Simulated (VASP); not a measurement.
**NbSn2: single point with PBE**

NbSn2:

```
CELL_PARAMETERS angstrom
0.00000 3.37149 3.37149
3.37149 0.00000 3.37149
3.37149 3.37149 0.00000
ATOMIC_POSITIONS crystal
Nb 0.00000 0.00000 0.00000
Sn 0.25000 0.25000 0.25000
Sn 0.75000 0.75000 0.75000
```

```yaml
Program: VASP 6.6.1
Task: single point
Functional: PBE
Potentials_or_basis: VASP PAW PBE potentials, release 64 (Nb_sv, Sn_d)
Cutoff: 520 eV
k_mesh: 6 × 6 × 6
Occupations: gaussian, width 0.1 eV
Spin: no spin polarisation
Dipole_correction: no
Further_INCAR_settings: ALGO = Normal; EDIFF = 1e-06; NBANDS = 28
```

```
Pressure               : 0.2 GPa
Band gap on the k mesh : zero (an odd number of electrons rules out a gap without spin polarisation)
```

Levels at points of the mesh, in eV from the Fermi level:
```tsv
k point	band 18	band 19	band 20	band 21	band 22	band 23	band 24	band 25
(0.00, 0.00, 0.00)	-3.13	-3.13	-0.11	-0.11	3.20	3.20	3.20	4.40
(0.50, 0.00, 0.00)	-2.43	-1.18	0.01	0.01	0.11	0.11	0.65	3.47
(0.50, 0.50, 0.00)	-2.44	-2.44	-0.49	-0.49	-0.14	0.27	2.88	4.66
```

Wall time 54 s on 1 thread of AMD EPYC 7R13, on a shared host, peak memory 0.18 GiB.

Caveat: spin-orbit coupling is left out, which moves the levels of the heavy elements.
